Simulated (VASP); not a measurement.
Ir: single point with PBEsol

System: Ir, a slab with vacuum.

```
Ir
1.0
     2.70838    0.00000    0.00000
     1.35419    2.34553    0.00000
     0.00000    0.00000   29.26831
Ir
7
Direct
  0.00000 0.00000 0.27333
  0.33333 0.33333 0.34889
  0.66667 0.66667 0.42444
  0.00000 0.00000 0.50000
  0.33333 0.33333 0.57556
  0.66667 0.66667 0.65111
  0.00000 0.00000 0.72667
```

```yaml
Program: VASP 6.6.1
Task: single point
Functional: PBEsol
Potentials_or_basis: VASP PAW PBE potentials, release 64 (Ir)
Cutoff: 400 eV
k_mesh: 9 × 9 × 1
Occupations: methfessel-paxton, width 0.1 eV
Spin: no spin polarisation
```

```
Largest force          : 0.480 eV/Å
Band gap on the k mesh : zero (an odd number of electrons rules out a gap without spin polarisation)
```

Forces in eV/Å, atoms in the order of the input:
```
Ir   0.000  0.000  0.480
Ir   0.000  0.000 -0.295
Ir   0.000  0.000 -0.250
Ir   0.000  0.000  0.000
Ir   0.000  0.000  0.250
Ir   0.000  0.000  0.295
Ir   0.000  0.000 -0.480
```

Levels at points of the mesh, in eV from the Fermi level:
| k point | band 28 | band 29 | band 30 | band 31 | band 32 | band 33 | band 34 | band 35 |
| --- | --- | --- | --- | --- | --- | --- | --- | --- |
| (0.00, 0.00, 0.00) | -1.25 | -1.25 | -1.24 | -1.24 | -1.05 | -1.05 | -0.62 | -0.62 |

Wall time 6 min on 1 thread of Intel Xeon 8481C, with other jobs on the host, peak memory 0.25 GiB.

Caveat: the PAW data sets were made with another functional, which shifts forces and pressure a little; spin-orbit coupling is left out, which moves the levels of the heavy elements.
